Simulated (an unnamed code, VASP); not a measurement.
## MgO: VASP beside the unnamed code

File INCAR:

```
SYSTEM = MgO
PREC = Accurate
ENCUT = 600
EDIFF = 1E-6
ISMEAR = 0
SIGMA = 0.05
LREAL = .False.
LASPH = .True.
NELM = 120
ALGO = Normal
ISIF = 2
LWAVE = .False.
LCHARG = .False.
GGA = PE
NBANDS = 16
GGA_COMPAT = .False.
```

The input KPOINTS:

```
regular mesh
0
Gamma
  9 9 6
  0 0 0
```

Contents of POSCAR:

```
MgO
1.0
    3.4329000000      0.0000000000      0.0000000000
   -1.7164500000      2.9729786087      0.0000000000
    0.0000000000      0.0000000000      4.1327000000
Mg O
2 2
Direct
    0.6666666667      0.3333333333      0.7500000000
    0.3333333333      0.6666666667      0.2500000000
    0.6666666667      0.3333333333      0.2500000000
    0.3333333333      0.6666666667      0.7500000000
```

Input for the unnamed code:

```yaml
crystal:
  lattice:
    - [3.4329, 0.0, 0.0]
    - [-1.71645, 2.9729786087, 0.0]
    - [0.0, 0.0, 4.1327]
  atoms:
    - { symbol: Mg, position: [0.6666666667, 0.3333333333, 0.75] }
    - { symbol: Mg, position: [0.3333333333, 0.6666666667, 0.25] }
    - { symbol: O, position: [0.6666666667, 0.3333333333, 0.25] }
    - { symbol: O, position: [0.3333333333, 0.6666666667, 0.75] }
basis:
  ecutwfc: 520.0
kpoints:
  mp_grid: { grid: [9, 9, 6] }
hamiltonian:
  xc: pbe
scf:
  occupations: { method: gaussian, width: 0.05 }
output:
  forces: true
  stress: true
  eigenvalues: true
```

Alike in both runs: task single point; functional PBE; k mesh 9 × 9 × 6; occupations gaussian, width 0.05 eV; no spin polarisation.

|  | VASP | unnamed code |
| --- | --- | --- |
| version | VASP 6.6.1 | unnamed code |
| potentials or method | VASP PAW PBE potentials, release 64 (Mg, O) | scalar-relativistic, plane waves, PAW |
| plane-wave cutoff (eV) | 600 | 520 |
| valence electrons in the cell | 16 | 32 |

```csv
,VASP,unnamed code,unnamed code less VASP
gap on the k mesh at the Fermi level (eV),3.65,3.67,+0.016
least direct gap on the mesh (eV),3.65,3.67,+0.016
pressure (GPa),10.3,11.0,+0.73
"traceless stress, the component that is largest in VASP (GPa)",0.27,0.40,+0.131
```

The functional is the same, so the differences come from potentials, cutoffs and numerics. VASP's potentials hold 16 valence electrons a cell and the unnamed code's 32, so a difference there can come from the potentials and not from the codes.

Time and hardware:

- unnamed code: 2.5 s of wall time on 1 thread of an Arm Neoverse V2, started by `dft run input.yaml --threads 1 --pin off --max-ram 2048MiB --backend cpu --events-out ev --progress --plain --runs-dir out`.

Each time is that of a single run on a shared host, so it is rough. A time includes anything else that the run computed. The unnamed code was a development build. These times show the scale of the cost.
